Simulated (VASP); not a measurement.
# Zr2ScF3 (P31m) in VASP: further runs, part 2 of 2

VASP 6.6.1. Earlier steps stand in the parts before.

## 3. Single point, PBE

This run uses another cell than the first one, of 17.58 Å³/atom.

Input file INCAR:

```
PREC = Accurate
ENCUT = 520
EDIFF = 1E-6
ISMEAR = 0
SIGMA = 0.2
LREAL = False
LASPH = True
NELM = 80
ALGO = Normal
ISIF = 2
LWAVE = False
LCHARG = False
GGA = PE
NBANDS = 68
```

Input file KPOINTS:

```
regular mesh
0
Gamma
  4 4 2
```

Input file POSCAR:

```
Zr2ScF3
1.0
    5.5805867435      0.0000000000      0.0000000000
   -2.7902933718      4.8329298879      0.0000000000
    0.0000000000      0.0000000000      7.8217174508
Zr Sc F
4 2 6
Direct
    0.0000000000      0.0000000000      0.1941396619
    0.3437043715      0.0000000000      0.4931383012
    0.0000000000      0.3437043715      0.4931383012
    0.6562956285      0.6562956285      0.4931383012
    0.6666666667      0.3333333333      0.1619414841
    0.3333333333      0.6666666667      0.1619414841
    0.0000000000      0.3398982800      0.0118502439
    0.3398982800      0.0000000000      0.0118502439
    0.6601017200      0.6601017200      0.0118502439
    0.0000000000      0.6791965520      0.6623372449
    0.6791965520      0.0000000000      0.6623372449
    0.3208034480      0.3208034480      0.6623372449
```

Potentials or basis: VASP PAW PBE potentials, release 64 (Zr_sv, Sc_sv, F).

Started as:

```
> cat potpaw_PBE.64/Zr_sv/POTCAR potpaw_PBE.64/Sc_sv/POTCAR potpaw_PBE.64/F/POTCAR > POTCAR
> mpirun -np 1 vasp_std > vasp.out
```

OUTCAR:

```text
PREC = Accurate
   ENCUT = 520
   EDIFF = 1E-6
   ISMEAR = 0
   LREAL = False
   LASPH = True
   NELM = 80
   ISIF = 2
   GGA = PE

 ion  position               nearest neighbor table
   1  0.000  0.000  0.194-   9 2.37   8 2.37   7 2.37   4 3.02   2 3.02   3 3.02   6 3.23   5 3.23
                             5 3.23   6 3.23   5 3.23   6 3.23
   2  0.344  0.000  0.493-  10 2.28  12 2.28  11 2.29   1 3.02   6 3.17   5 3.17   3 3.17   3 3.17
                             4 3.17   4 3.17   4 3.32   3 3.32
   3  0.000  0.344  0.493-  11 2.28  12 2.28  10 2.29   1 3.02   5 3.17   6 3.17   2 3.17   4 3.17
                             2 3.17   4 3.17   4 3.32   2 3.32
   4  0.656  0.656  0.493-  10 2.28  11 2.28  12 2.29   1 3.02   6 3.17   5 3.17   3 3.17   2 3.17
                             3 3.17   2 3.17   2 3.32   3 3.32
   5  0.667  0.333  0.162-   7 2.18   8 2.18   9 2.18   3 3.17   2 3.17   4 3.17   6 3.22   6 3.22
                             6 3.22   1 3.23   1 3.23   1 3.23
   6  0.333  0.667  0.162-   8 2.18   7 2.18   9 2.18   2 3.17   3 3.17   4 3.17   5 3.22   5 3.22
                             5 3.22   1 3.23   1 3.23   1 3.23
   7  0.000  0.340  0.012-   5 2.18   6 2.18   1 2.37
   8  0.340  0.000  0.012-   6 2.18   5 2.18   1 2.37
   9  0.660  0.660  0.012-   6 2.18   5 2.18   1 2.37
  10  0.000  0.679  0.662-   2 2.28   4 2.28   3 2.29
  11  0.679  0.000  0.662-   3 2.28   4 2.28   2 2.29
  12  0.321  0.321  0.662-   3 2.28   2 2.28   4 2.29

  LATTYP: Found a hexagonal cell.
 ALAT       =     5.5805867435
 C/A-ratio  =     1.4015940994

  Lattice vectors:

 A1 = (   5.5805867435,   0.0000000000,   0.0000000000)
 A2 = (  -2.7902933718,   4.8329298879,   0.0000000000)
 A3 = (   0.0000000000,   0.0000000000,   7.8217174508)

Analysis of symmetry for initial positions (statically):
=====================================================================
 Subroutine PRICEL returns:
 Original cell was already a primitive cell.

 Routine SETGRP: Setting up the symmetry group for a
 hexagonal supercell.

 Subroutine GETGRP returns: Found  6 space group operations
[... 153 lines left out ...]
  energy-cutoff  :      520.00
  volume of cell :      210.96
 maximum number of plane-waves:      5718
 NGX is ok and might be reduce to    42

 number of electron     112.0000007 magnetization

 Free energy of the ion-electron system (eV)
  ---------------------------------------------------
  ext. energy  EPLUGINS =         0.00000000
  ---------------------------------------------------
  free energy    TOTEN  =       -85.13771737 eV

  energy without entropy =      -85.11095416  energy(sigma->0) =      -85.12433577

 E-fermi :   5.3171     XC(G=0):  -9.7842

 val. band max:        5.1135139007   @ k =   0.5000  -0.0000   0.5000
 cond. band min:       5.5448810725   @ k =   0.2500   0.2500   0.0000
 fundamental gap:      0.4313671718
 Fermi energy:         5.3171176322

 k-point     1 :       0.0000    0.0000    0.0000
  band No.  band energies     occupation
      1     -44.4781      2.00000
      2     -44.4359      2.00000
      3     -43.8105      2.00000
      4     -43.7003      2.00000
      5     -43.7003      2.00000
      6     -43.4191      2.00000
[... 557 lines left out ...]
     67       8.2023      0.00000
     68       8.3555      0.00000

------------------------ aborting loop because EDIFF is reached ----------------------------------------

  FORCE on cell =-STRESS in cart. coord.  units (eV):
  Direction    XX          YY          ZZ          XY          YZ          ZX
  --------------------------------------------------------------------------------------
  -------------------------------------------------------------------------------------
  Total        0.3228837      0.3228837      0.2936103     -0.0000000      0.0000000      0.0000000
  in kB        2.4522468      2.4522468      2.2299205     -0.0000000      0.0000000      0.0000000
  external PRESSURE =       2.3781381 kB  Pullay stress =       0.0000000 kB

 VOLUME and BASIS-vectors are now :
 -----------------------------------------------------------------------------
  energy-cutoff  :      520.00
  volume of cell :      210.96
      direct lattice vectors                 reciprocal lattice vectors
     5.580586743  0.000000000  0.000000000     0.179192627  0.103456912  0.000000000
    -2.790293372  4.832929888  0.000000000     0.000000000  0.206913823  0.000000000
     0.000000000  0.000000000  7.821717451     0.000000000  0.000000000  0.127849159

 POSITION                                       TOTAL-FORCE (eV/Angst)
 -----------------------------------------------------------------------------------
      0.00000      0.00000      1.51851        -0.000000     -0.000000     -0.048331
      1.91807      0.00000      3.85719        -0.000776      0.000000     -0.016269
     -0.95904      1.66110      3.85719         0.000388     -0.000672     -0.016269
      1.83126      3.17183      3.85719         0.000388      0.000672     -0.016269
      2.79029      1.61098      1.26666        -0.000000      0.000000      0.076783
     -0.00000      3.22195      1.26666        -0.000000      0.000000      0.076783
     -0.94842      1.64270      0.09269         0.006681     -0.011572     -0.034284
      1.89683      0.00000      0.09269        -0.013362      0.000000     -0.034284
      1.84188      3.19023      0.09269         0.006681      0.011572     -0.034284
     -1.89516      3.28251      5.18061        -0.010403      0.018019      0.015475
      3.79032      0.00000      5.18061         0.020806      0.000000      0.015475
      0.89514      1.55042      5.18061        -0.010403     -0.018019      0.015475
 -----------------------------------------------------------------------------------
    total drift:                                0.000001      0.000002     -0.001319

  FREE ENERGIE OF THE ION-ELECTRON SYSTEM (eV)
  ---------------------------------------------------
  free  energy   TOTEN  =       -85.1377173674 eV

  energy  without entropy=      -85.1109541642  energy(sigma->0) =      -85.12433577
```

Run time: 3 min. Hardware: 1 thread of Oxide Virtual Turin-like, shared host; peak memory 0.32 GiB.

Results:

```
Free energy            : -85.1377 eV
Pressure               : 0.2 GPa
Largest force          : 0.077 eV/Å
Band gap on the k mesh : 0.43 eV (least direct gap 0.52 eV)
```

Forces in eV/Å, atoms in the order of the input:
```
Zr   0.000  0.000 -0.048
Zr  -0.001  0.000 -0.016
Zr   0.000 -0.001 -0.016
Zr   0.000  0.001 -0.016
Sc   0.000  0.000  0.077
Sc   0.000  0.000  0.077
F    0.007 -0.012 -0.034
F   -0.013  0.000 -0.034
F    0.007  0.012 -0.034
F   -0.010  0.018  0.015
F    0.021  0.000  0.015
F   -0.010 -0.018  0.015
```

Levels at points of the mesh, in eV from the valence-band top:
```tsv
k point	band 53	band 54	band 55	band 56	band 57	band 58	band 59	band 60
(0.00, 0.00, 0.00)	-0.35	-0.24	-0.12	-0.12	1.44	1.44	1.56	1.56
(0.50, 0.00, 0.00)	-0.48	-0.41	-0.33	-0.02	0.49	1.06	1.08	1.17
(0.00, 0.00, 0.50)	-0.37	-0.24	-0.10	-0.10	1.44	1.44	1.57	1.57
(0.50, 0.00, 0.50)	-0.46	-0.40	-0.32	0.00	0.52	1.04	1.05	1.15
```

## 4. Relaxation of cell and atoms, PBE

This run uses another cell than the first one, of 16.61 Å³/atom.

Input file INCAR:

```
SYSTEM = Zr2ScF3
  PREC = Accurate
  ENCUT = 600
  EDIFF = 1E-7
  ISMEAR = 0
  SIGMA = 0.2
  LREAL = .FALSE.
  LASPH = .TRUE.
  NELM = 60
  ALGO = Normal
  ISIF = 3
  LWAVE = .FALSE.
  LCHARG = .FALSE.
  GGA = PE
  IBRION = 2
  NSW = 36
  EDIFFG = -0.08
```

Input file KPOINTS:

```
regular mesh
0
G
  4 4 2
  0 0 0
```

Input file POSCAR:

```
Zr2ScF3
1.0
    5.5400000000      0.0000000000      0.0000000000
   -2.7700000000      4.7977807400      0.0000000000
    0.0000000000      0.0000000000      7.5000000000
Zr Sc F
4 2 6
Direct
    0.0000000000      0.0000000000      0.1750000000
    0.3333350000      0.0000000000      0.4950000000
    0.0000000000      0.3333350000      0.4950000000
    0.6666650000      0.6666650000      0.4950000000
    0.6666666700      0.3333333300      0.1750000000
    0.3333333300      0.6666666700      0.1750000000
    0.0000000000      0.3333350000      0.0000000000
    0.3333350000      0.0000000000      0.0000000000
    0.6666650000      0.6666650000      0.0000000000
    0.0000000000      0.6666750000      0.6700000000
    0.6666750000      0.0000000000      0.6700000000
    0.3333250000      0.3333250000      0.6700000000
```

Started as:

```
> cat potpaw_PBE.64/Zr_sv/POTCAR potpaw_PBE.64/Sc_sv/POTCAR potpaw_PBE.64/F/POTCAR > POTCAR
> mpirun -np 1 vasp_std > vasp.out
```

Wall time 29 min (1 thread of Oxide Virtual Turin-like, shared host); peak memory 0.43 GiB.

Results (log left out):

| Item | Value |
| --- | --- |
| Free energy | -85.1214 eV |
| Relaxed volume | 17.20 Å³/atom |
| Relaxed cell | a = 5.578 Å, b = 5.578 Å, c = 7.660 Å, α = 90.00°, β = 90.00°, γ = 120.00° |
| Space group after relaxing (to 0.1 Å) | P31m (No. 157) |
| Energy gained by relaxing | 23.4 meV/atom |
| Ionic steps | 10 |
| Pressure after relaxing | 0.2 GPa |
| Largest force after relaxing | 0.068 eV/Å |
| Band gap on the k mesh | 0.41 eV (least direct gap 0.50 eV) |

Forces on the atoms (eV/Å):
```
Zr   0.000  0.000  0.026
Zr  -0.045  0.000 -0.025
Zr   0.023 -0.039 -0.025
Zr   0.023  0.039 -0.025
Sc   0.000  0.000  0.010
Sc   0.000  0.000  0.010
F   -0.001  0.001  0.028
F    0.002  0.000  0.028
F   -0.001 -0.001  0.028
F   -0.032  0.056 -0.019
F    0.065  0.000 -0.019
F   -0.032 -0.056 -0.019
```

Stress tensor (GPa, compression positive):
```
0.30 0.00 0.00
0.00 0.30 0.00
0.00 0.00 0.11
```

The path:
```csv
step,energy change (eV),largest force (eV/Å),pressure (GPa),volume (Å³)
1,0.0000,1.1430,3.41,199.35
2,-0.1564,0.7033,-1.79,209.73
3,-0.1626,0.6192,-1.00,207.95
4,-0.2202,0.5856,-0.23,206.82
5,-0.2411,0.5086,0.66,205.64
6,-0.2680,0.1348,-0.04,206.86
7,-0.2680,0.1343,-0.02,206.83
8,-0.2754,0.1207,-0.08,206.88
9,-0.2783,0.1111,-0.14,206.93
10,-0.2810,0.0675,0.23,206.39
```

Final structure:
```yaml
crystal:
  lattice:
    - [5.57800, 0.00000, 0.00000]
    - [-2.78900, 4.83069, 0.00000]
    - [0.00000, 0.00000, 7.65968]
  atoms:
    - { symbol: Zr, position: [0.00000, 0.00000, 0.18997] }
    - { symbol: Zr, position: [0.34379, 0.00000, 0.49667] }
    - { symbol: Zr, position: [0.00000, 0.34379, 0.49667] }
    - { symbol: Zr, position: [0.65621, 0.65621, 0.49667] }
    - { symbol: Sc, position: [0.66667, 0.33333, 0.15913] }
    - { symbol: Sc, position: [0.33333, 0.66667, 0.15913] }
    - { symbol: F, position: [0.00000, 0.33920, 0.00427] }
    - { symbol: F, position: [0.33920, 0.00000, 0.00427] }
    - { symbol: F, position: [0.66080, 0.66080, 0.00427] }
    - { symbol: F, position: [0.00000, 0.67659, 0.66965] }
    - { symbol: F, position: [0.67659, 0.00000, 0.66965] }
    - { symbol: F, position: [0.32341, 0.32341, 0.66965] }
```

Levels at points of the mesh, in eV from the valence-band top:
```csv
k point,band 53,band 54,band 55,band 56,band 57,band 58,band 59,band 60
"(0.00, 0.00, 0.00)",-0.37,-0.26,-0.13,-0.13,1.44,1.44,1.55,1.55
"(0.50, 0.00, 0.00)",-0.50,-0.43,-0.36,-0.03,0.47,1.05,1.07,1.16
"(0.00, 0.00, 0.50)",-0.39,-0.25,-0.11,-0.11,1.44,1.44,1.56,1.56
"(0.50, 0.00, 0.50)",-0.47,-0.41,-0.34,0.00,0.50,1.03,1.03,1.13
```

Caveat: the relaxation stopped at a loose force limit of 0.08 eV/Å, so its end isn't a converged minimum. A k mesh can miss the band edges.

## 5. Summary

| task | cell | k mesh | cutoff (eV) | smearing | gap on the mesh (eV) | pressure (GPa) | largest force (eV/Å) |
| --- | --- | --- | --- | --- | --- | --- | --- |
| single point | a = 5.581, b = 5.581, c = 8.060 Å, angles 90.0, 90.0, 120.0°, 12 atoms, atomic positions A | 6 × 6 × 6 | 520 | gaussian 0.01 eV | 0.28 | 0.1 | 0.05 |
| single point | a = 5.581, b = 5.581, c = 7.822 Å, angles 90.0, 90.0, 120.0°, 12 atoms, atomic positions B | 4 × 4 × 2 | 520 | gaussian 0.2 eV | 0.43 | 0.2 | 0.08 |
| relaxation of cell and atoms | relaxed from a = 5.540, b = 5.540, c = 7.500 Å, angles 90.0, 90.0, 120.0°, 12 atoms, atomic positions C | 4 × 4 × 2 | 600 | gaussian 0.2 eV | 0.41 | 0.2 | 0.07 |

Alike in all rows: level PBE; potentials or basis VASP PAW PBE potentials, release 64 (Zr_sv, Sc_sv, F); no spin polarisation.

Caveats: the relaxation stopped at a loose force limit of 0.08 eV/Å, so its end isn't a converged minimum (at least some runs).

Absolute energies hang on the potentials; compare differences alone.
